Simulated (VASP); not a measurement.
Wanted: the native input for a VASP 6.6.1 run.

```
Task                   : single point
Functional             : PBE
Potentials or basis    : VASP PAW PBE potentials, release 64 (Zr_sv)
Cutoff                 : 520 eV
k mesh                 : 15 × 15 × 8
Occupations            : fermi-dirac, width 0.08 eV
Spin                   : no spin polarisation
Dipole correction      : no
Further INCAR settings : ALGO = Normal; EDIFF = 1e-06; NBANDS = 19
```

The structure of Zr lies in POSCAR:

```
Zr
1.0
    1.6155496476     -2.7982140716      0.0000000000
    1.6155496475      2.7982140717      0.0000000000
    0.0000000000      0.0000000000      5.1751358144
Zr
2
Direct
    0.6666666670      0.3333333330      0.2500000000
    0.3333333330      0.6666666670      0.7500000000
```

One way to write it, as run:

INCAR

```
SYSTEM = Zr
  PREC = Accurate
  ENCUT = 520
  EDIFF = 1E-6
  ISMEAR = -1
  SIGMA = 0.08
  LREAL = .False.
  LASPH = .True.
  NELM = 60
  ALGO = Normal
  ISIF = 2
  LWAVE = .False.
  LCHARG = .True.
  GGA = PE
  LELF = .True.
  LVHAR = .True.
  NBANDS = 19
```

KPOINTS

```
regular mesh
0
Gamma
  15 15 8
  0 0 0
```

Potentials or basis: VASP PAW PBE potentials, release 64 (Zr_sv).

Command:

```console
$ cat potpaw_PBE.64/Zr_sv/POTCAR > POTCAR
$ mpirun -np 1 vasp_std > vasp.out
```

Results of the run:

The pressure is 0.0 GPa. The band gap on the k mesh is zero (bands 12 and 13 overlap by 1.18 eV).

It took 94 s on 1 thread of AMD EPYC 7R13 Processor (Zen 3), on a shared host, peak memory 0.2 GiB.
